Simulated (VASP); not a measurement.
# Zn16Se15 (a cell with a defect) in VASP: relaxation of the atoms with PBE

Aim: the relaxation of the atoms of Zn16Se15 (a cell with a defect) with PBE.

All numbers are computed with VASP 6.6.1; they aren't measurements. Logs are shortened: lines on timing, memory, paths and dates and some standing lists are left out, and cuts for length are marked.

### 1 The cell of the first run

The cell holds a defect, 31 atoms: a = 9.812 Å, b = 9.812 Å, c = 9.812 Å, α = 109.47°, β = 109.47°, γ = 109.47°.

### 2 Relaxation of the atoms, PBE

Input file INCAR:

```
PREC = Accurate ; ENCUT = 450
EDIFF = 1E-7 ; ISMEAR = -1
SIGMA = 0.01 ; LREAL = Auto
LASPH = True ; NELM = 120
ALGO = Normal ; ISIF = 2
LWAVE = False ; LCHARG = False
GGA = PE ; IBRION = 2
NSW = 90 ; EDIFFG = -0.02
GGA_COMPAT = False ; NELMIN = 4
```

Input file KPOINTS:

```
regular mesh
0
Gamma
  1 1 1
```

Input file POSCAR:

```
Zn16Se15
1.0
   -5.6648850000      5.6648850000     -5.6648850000
    5.6648850000      5.6648850000      5.6648850000
    5.6648850000     -5.6648850000     -5.6648850000
Zn Se
16 15
Direct
    0.0000000000      0.0000000000      0.0000000000
    0.0000000000      0.2500000000      0.7500000000
    0.0000000000      0.5000000000      0.5000000000
    0.0000000000      0.7500000000      0.2500000000
    0.2500000000      0.0000000000      0.7500000000
    0.2500000000      0.2500000000      0.5000000000
    0.2500000000      0.5000000000      0.2500000000
    0.2500000000      0.7500000000      0.0000000000
    0.5000000000      0.0000000000      0.5000000000
    0.5000000000      0.2500000000      0.2500000000
    0.5000000000      0.5000000000      0.0000000000
    0.5000000000      0.7500000000      0.7500000000
    0.7500000000      0.0000000000      0.2500000000
    0.7500000000      0.2500000000      0.0000000000
    0.7500000000      0.5000000000      0.7500000000
    0.7500000000      0.7500000000      0.5000000000
    0.0000000000      0.0000000000      0.2500000000
    0.0000000000      0.2500000000      0.0000000000
    0.0000000000      0.5000000000      0.7500000000
    0.0000000000      0.7500000000      0.5000000000
    0.2500000000      0.0000000000      0.0000000000
    0.2500000000      0.2500000000      0.7500000000
    0.2500000000      0.5000000000      0.5000000000
    0.2500000000      0.7500000000      0.2500000000
    0.5000000000      0.0000000000      0.7500000000
    0.5000000000      0.5000000000      0.2500000000
    0.5000000000      0.7500000000      0.0000000000
    0.7500000000      0.0000000000      0.5000000000
    0.7500000000      0.2500000000      0.2500000000
    0.7500000000      0.5000000000      0.0000000000
    0.7500000000      0.7500000000      0.7500000000
```

Potentials or basis: VASP PAW PBE potentials, release 64 (Zn, Se).

Launch:

```bash
$ cat potpaw_PBE.64/Zn/POTCAR potpaw_PBE.64/Se/POTCAR > POTCAR
$ mpirun -np 1 vasp_gam > vasp.out
```

OUTCAR:

```text
PREC = Accurate
   ENCUT = 450
   EDIFF = 1E-7
   ISMEAR = -1
   LREAL = Auto
   LASPH = True
   NELM = 120
   ISIF = 2
   GGA = PE
   IBRION = 2
   NSW = 90
   EDIFFG = -0.02
   NELMIN = 4

 ion  position               nearest neighbor table
   1  0.000  0.000  0.000-  17 2.45  18 2.45  21 2.45  31 2.45
   2  0.000  0.250  0.750-  18 2.45  19 2.45  22 2.45  28 2.45
   3  0.000  0.500  0.500-  19 2.45  20 2.45  23 2.45  29 2.45
   4  0.000  0.750  0.250-  17 2.45  20 2.45  24 2.45  30 2.45
   5  0.250  0.000  0.750-  20 2.45  21 2.45  22 2.45  25 2.45
   6  0.250  0.250  0.500-  17 2.45  22 2.45  23 2.45
   7  0.250  0.500  0.250-  18 2.45  23 2.45  24 2.45  26 2.45
   8  0.250  0.750  0.000-  19 2.45  21 2.45  24 2.45  27 2.45
   9  0.500  0.000  0.500-  24 2.45  25 2.45  28 2.45
  10  0.500  0.250  0.250-  21 2.45  26 2.45  29 2.45
  11  0.500  0.500  0.000-  22 2.45  26 2.45  27 2.45  30 2.45
  12  0.500  0.750  0.750-  23 2.45  25 2.45  27 2.45  31 2.45
  13  0.750  0.000  0.250-  17 2.45  27 2.45  28 2.45  29 2.45
  14  0.750  0.250  0.000-  18 2.45  25 2.45  29 2.45  30 2.45
  15  0.750  0.500  0.750-  19 2.45  30 2.45  31 2.45
  16  0.750  0.750  0.500-  20 2.45  26 2.45  28 2.45  31 2.45
  17  0.000  0.000  0.250-   1 2.45   4 2.45   6 2.45  13 2.45
  18  0.000  0.250  0.000-   1 2.45   2 2.45   7 2.45  14 2.45
  19  0.000  0.500  0.750-   2 2.45   3 2.45   8 2.45  15 2.45
  20  0.000  0.750  0.500-   3 2.45   4 2.45   5 2.45  16 2.45
  21  0.250  0.000  0.000-   1 2.45   5 2.45   8 2.45  10 2.45
[... 8 lines left out ...]
  30  0.750  0.500  0.000-   4 2.45  11 2.45  14 2.45  15 2.45
  31  0.750  0.750  0.750-   1 2.45  12 2.45  15 2.45  16 2.45

  LATTYP: Found a body centered cubic cell.
 ALAT       =    11.3297700000

  Lattice vectors:

 A1 = (  -5.6648850000,   5.6648850000,  -5.6648850000)
 A2 = (   5.6648850000,   5.6648850000,   5.6648850000)
 A3 = (   5.6648850000,  -5.6648850000,  -5.6648850000)

Analysis of symmetry for initial positions (statically):
=====================================================================
 Subroutine PRICEL returns:
 Original cell was already a primitive cell.

 Routine SETGRP: Setting up the symmetry group for a
 body centered cubic supercell.

 Subroutine GETGRP returns: Found 24 space group operations
 (whereof  2 operations were pure point group operations)
 out of a pool of 48 trial point group operations.

The static configuration has the point symmetry C_1h.
 The point group associated with its full space group is T_d .

Analysis of symmetry for dynamics (positions and initial velocities):
=====================================================================
 Subroutine PRICEL returns:
 Original cell was already a primitive cell.

 Routine SETGRP: Setting up the symmetry group for a
 body centered cubic supercell.

 Subroutine GETGRP returns: Found 24 space group operations
 (whereof  2 operations were pure point group operations)
 out of a pool of 48 trial point group operations.

The dynamic configuration has the point symmetry C_1h.
 The point group associated with its full space group is T_d .

 Subroutine INISYM returns: Found 24 space group operations
 (whereof  2 operations are pure point group operations),
 and found     1 'primitive' translations

----------------------------------------------------------------------------------------

                                     Primitive cell

  volume of cell :     727.1655

  direct lattice vectors                    reciprocal lattice vectors
    -5.664885000  5.664885000 -5.664885000     0.000000000  0.088263045 -0.088263045
     5.664885000  5.664885000  5.664885000     0.088263045  0.088263045  0.000000000
     5.664885000 -5.664885000 -5.664885000     0.088263045  0.000000000 -0.088263045

  length of vectors
     9.811868639  9.811868639  9.811868639     0.124822795  0.124822795  0.124822795

  position of ions in fractional coordinates (direct lattice)
     0.000000000  0.000000000  0.000000000
     0.000000000  0.250000000  0.750000000
     0.000000000  0.500000000  0.500000000
     0.000000000  0.750000000  0.250000000
     0.250000000  0.000000000  0.750000000
     0.250000000  0.250000000  0.500000000
[... 23 lines left out ...]
     0.750000000  0.500000000  0.000000000
     0.750000000  0.750000000  0.750000000

  ion indices of the primitive-cell ions
   primitive index   ion index
                 1           1
                 2           2
                 3           3
                 4           4
                 5           5
                 6           6
[... 23 lines left out ...]
                30          30
                31          31

----------------------------------------------------------------------------------------

 KPOINTS: regular mesh

Automatic generation of k-mesh.
 Grid dimensions read from file:
 generate k-points for:    1    1    1

 Generating k-lattice:

  Cartesian coordinates                     Fractional coordinates (reciprocal lattice)
     0.000000000  0.088263045 -0.088263045     1.000000000  0.000000000  0.000000000
     0.088263045  0.088263045  0.000000000     0.000000000  1.000000000  0.000000000
     0.088263045  0.000000000 -0.088263045     0.000000000  0.000000000  1.000000000

  Length of vectors
     0.124822795  0.124822795  0.124822795

  Shift w.r.t. Gamma in fractional coordinates (k-lattice)
     0.000000000  0.000000000  0.000000000

 Subroutine IBZKPT returns following result:
 ===========================================

 Found      1 irreducible k-points:

 Following reciprocal coordinates:
            Coordinates               Weight
  0.000000  0.000000  0.000000      1.000000
   k-points           NKPTS =      1   k-points in BZ     NKDIM =      1   number of bands    NBANDS=    169
   number of dos      NEDOS =    301   number of ions     NIONS =     31
   total plane-waves  NPLWV = 343000
   dimension x,y,z NGX =    70 NGY =   70 NGZ =   70
   dimension x,y,z NGXF=   140 NGYF=  140 NGZF=  140
   ions per type =              16  15
   NGX,Y,Z   is equivalent  to a cutoff of  11.86, 11.86, 11.86 a.u.
   NGXF,Y,Z  is equivalent  to a cutoff of  23.72, 23.72, 23.72 a.u.
 SYSTEM =  unknown system
   PREC   = accura    normal or accurate (medium, high low for compatibility)
   ISTART =      0    job   : 0-new  1-cont  2-samecut
   ICHARG =      2    charge: 1-file 2-atom 10-const
   ISPIN  =      1    spin polarized calculation?
   LNONCOLLINEAR =      F non collinear calculations
   LSORBIT =      F    spin-orbit coupling
   LASPH  =      T    aspherical Exc in radial PAW
   ENCUT  =  450.0 eV  33.07 Ry    5.75 a.u.  16.97 16.97 16.97*2*pi/ulx,y,z
   NELM   =    120;   NELMIN=  4; NELMDL= -5     # of ELM steps
   EDIFF  = 0.1E-06   stopping-criterion for ELM
   LREAL  =      T    real-space projection
   EDIFFG = -.2E-01   stopping-criterion for IOM
   NSW    =     90    number of steps for IOM
   IBRION =      2    ionic relax: 0-MD 1-quasi-New 2-CG
   NFREE  =      1    steps in history (QN), initial steepest desc. (CG)
   ISIF   =      2    stress and relaxation
   ISYM   =      2    0-nonsym 1-usesym 2-fastsym
   POTIM  = 0.5000    time-step for ionic-motion
   TEBEG  =    0.0;   TEEND  =   0.0 temperature during run
   PSTRESS=    0.0 pullay stress
   NELECT =     282.0000    total number of electrons
   NUPDOWN=      -1.0000    fix difference up-down
   EMIN   =  10.00;   EMAX   =-10.00  energy-range for DOS
   EFERMI =   0.00;   METHOD = LEGACY
   ISMEAR =    -1;   SIGMA  =   0.01  broadening in eV -4-tet -1-fermi 0-gaus
   EFERMI_NEDOS =   21; number of points for ismear=-14 and -15
   IALGO  =     38    algorithm
   IMIX   =      4    mixing-type and parameters
     AMIX     =   0.40;   BMIX     =  1.00
     AMIX_MAG =   1.60;   BMIX_MAG =  1.00
  volume/ion in A,a.u.               =      23.46       158.30
  Fermi-wavevector in a.u.,A,eV,Ry     =   1.193842  2.256034 19.391815  1.425258
  Thomas-Fermi vector in A             =   2.329846
   LORBIT       =      0    0 simple, 1 ext, 2 COOP (PROOUT), +10 PAW based schemes
   GGA     = PE    functional components
   LHFCALC =     F    Hartree Fock is set to
   AEXX    =    0.0000 exact exchange contribution
   IVDW    =     0    specifies the selected vdW correction
   LEPSILON=     F    determine dielectric tensor
   LRPA    =     F    only Hartree local field effects (RPA)
 conjugate gradient relaxation of ions
 non-spin polarized calculation
  energy-cutoff  :      450.00
  volume of cell :      727.17
 maximum number of plane-waves:      7854
 NGX is ok and might be reduce to    70
   NGX = 33   NGY = 33   NGZ = 33

--------------------------------------- Ionic step        1  -------------------------------------------

 number of electron     281.9999629 magnetization

 Free energy of the ion-electron system (eV)
  ---------------------------------------------------
  ext. energy  EPLUGINS =         0.00000000
  ---------------------------------------------------
  free energy    TOTEN  =       -88.49307370 eV

  energy without entropy =      -88.49307370  energy(sigma->0) =      -88.49307370

------------------------ aborting loop because EDIFF is reached ----------------------------------------

  FORCE on cell =-STRESS in cart. coord.  units (eV):
  Direction    XX          YY          ZZ          XY          YZ          ZX
  --------------------------------------------------------------------------------------
  -------------------------------------------------------------------------------------
  Total       11.7891254     11.7891254     11.7891254      0.0000000      0.0000000     -0.0000000
  in kB       25.9751990     25.9751990     25.9751990      0.0000000      0.0000000     -0.0000000
  external PRESSURE =      25.9751990 kB  Pullay stress =       0.0000000 kB
[... 176 lines left out ...]
  FREE ENERGIE OF THE ION-ELECTRON SYSTEM (eV)
  ---------------------------------------------------
  free  energy   TOTEN  =       -88.6072791466 eV

  energy  without entropy=      -88.6072791466  energy(sigma->0) =      -88.60727915

[... ionic steps 4 to 7 ...]

--------------------------------------- Ionic step        8  -------------------------------------------

 number of electron     282.0000036 magnetization

------------------------ aborting loop because EDIFF is reached ----------------------------------------
[... 125 lines left out ...]
--------------------------------------- Ionic step       10  -------------------------------------------

 number of electron     281.9999997 magnetization

 Free energy of the ion-electron system (eV)
  ---------------------------------------------------
  ext. energy  EPLUGINS =         0.00000000
  ---------------------------------------------------
  free energy    TOTEN  =       -88.97022411 eV

  energy without entropy =      -88.97022411  energy(sigma->0) =      -88.97022411

 E-fermi :   1.5420     XC(G=0):  -9.2061

 val. band max:        1.2487472406   @ k =   0.0000   0.0000   0.0000
 cond. band min:       3.3359009753   @ k =   0.0000   0.0000   0.0000
 fundamental gap:      2.0871537347
 Fermi energy:         1.5420051441

 k-point     1 :       0.0000    0.0000    0.0000
  band No.  band energies     occupation
      1     -11.6906      2.00000
      2     -11.0331      2.00000
      3     -11.0331      2.00000
      4     -11.0331      2.00000
      5     -10.9886      2.00000
      6     -10.9886      2.00000
[... 145 lines left out ...]
    152       5.4824      0.00000
    153       5.4824      0.00000
 [bands above 153 left out]

------------------------ aborting loop because EDIFF is reached ----------------------------------------

  FORCE on cell =-STRESS in cart. coord.  units (eV):
  Direction    XX          YY          ZZ          XY          YZ          ZX
  --------------------------------------------------------------------------------------
  -------------------------------------------------------------------------------------
  Total        0.6235786      0.6235786      0.6235786      0.0000000      0.0000000      0.0000000
  in kB        1.3739422      1.3739422      1.3739422      0.0000000      0.0000000      0.0000000
  external PRESSURE =       1.3739422 kB  Pullay stress =       0.0000000 kB
[... 46 lines left out ...]
  FREE ENERGIE OF THE ION-ELECTRON SYSTEM (eV)
  ---------------------------------------------------
  free  energy   TOTEN  =       -88.9702241108 eV

  energy  without entropy=      -88.9702241108  energy(sigma->0) =      -88.97022411

 reached required accuracy - stopping structural energy minimisation
```

It took 48 min on 1 thread of Intel Xeon 8259CL, shared host; peak memory 0.77 GiB.

Results:

| Quantity | Value |
| --- | --- |
| Free energy | -88.9702 eV |
| Energy gained by relaxing | 15.4 meV/atom |
| Ionic steps | 10 |
| Pressure after relaxing | 0.1 GPa |
| Largest force after relaxing | 0.018 eV/Å |
| Band gap on the k mesh | 2.09 eV |

Forces on the atoms (eV/Å):
```
Zn   0.010  0.010  0.011
Zn   0.010 -0.010 -0.011
Zn   0.010  0.011  0.010
Zn   0.010 -0.011 -0.010
Zn  -0.010 -0.011  0.010
Zn   0.000  0.000  0.000
Zn  -0.010 -0.010  0.011
Zn  -0.011  0.010 -0.010
Zn   0.000  0.000  0.000
Zn   0.000  0.000  0.000
Zn   0.011  0.010  0.010
Zn   0.011 -0.010 -0.010
Zn  -0.011 -0.010  0.010
Zn  -0.010  0.010 -0.011
Zn   0.000  0.000  0.000
Zn  -0.010  0.011 -0.010
Se  -0.001 -0.009  0.009
Se   0.000  0.000  0.000
Se  -0.001  0.009 -0.009
Se   0.000  0.000  0.000
Se  -0.009 -0.001  0.009
Se   0.009 -0.009 -0.001
Se   0.009  0.001  0.009
Se  -0.009 -0.009  0.001
Se   0.001 -0.009 -0.009
Se   0.001  0.009  0.009
Se   0.000  0.000  0.000
Se  -0.009  0.001 -0.009
Se  -0.009  0.009 -0.001
Se   0.009 -0.001 -0.009
Se   0.009  0.009  0.001
```

The path:
```tsv
step	energy change (eV)	largest force (eV/Å)	pressure (GPa)
1	0.0000	0.3297	2.60
2	-0.0570	0.3495	2.51
3	-0.1142	0.3911	2.33
4	-0.1674	0.3787	2.14
5	-0.3035	0.3161	1.56
6	-0.4374	0.1556	0.48
7	-0.4668	0.0732	0.28
8	-0.4674	0.0486	0.30
9	-0.4721	0.0359	0.26
10	-0.4772	0.0177	0.14
```

Final structure:
```
Zn Se
1.0
    -5.66488    5.66488   -5.66488
     5.66488    5.66488    5.66488
     5.66488   -5.66488   -5.66488
Zn Se
16 15
Direct
  0.99766 0.99439 0.99766
  0.00234 0.25000 0.74673
  0.00234 0.49673 0.50000
  0.99766 0.74766 0.24439
  0.25327 0.00327 0.75561
  0.29306 0.25000 0.50000
  0.25327 0.50561 0.25327
  0.24439 0.74766 0.99766
  0.50000 0.04306 0.50000
  0.50000 0.25000 0.29306
  0.50000 0.49673 0.00234
  0.50000 0.75234 0.74673
  0.75561 0.00327 0.25327
  0.74673 0.25000 0.00234
  0.70694 0.45694 0.70694
  0.74673 0.75234 0.50000
  0.01342 0.00765 0.25765
  0.00000 0.25000 0.00000
  0.98658 0.49423 0.74423
  0.00000 0.75000 0.50000
  0.25765 0.00765 0.01342
  0.25577 0.25000 0.74235
  0.25577 0.49235 0.50000
  0.25765 0.76342 0.25765
  0.50000 0.00577 0.74235
  0.50000 0.49235 0.25577
  0.50000 0.75000 0.00000
  0.74235 0.00577 0.50000
  0.74235 0.25000 0.25577
  0.74423 0.49423 0.98658
  0.74423 0.73658 0.74423
```

Caveat: the k points lie up to 0.78 Å⁻¹ apart.
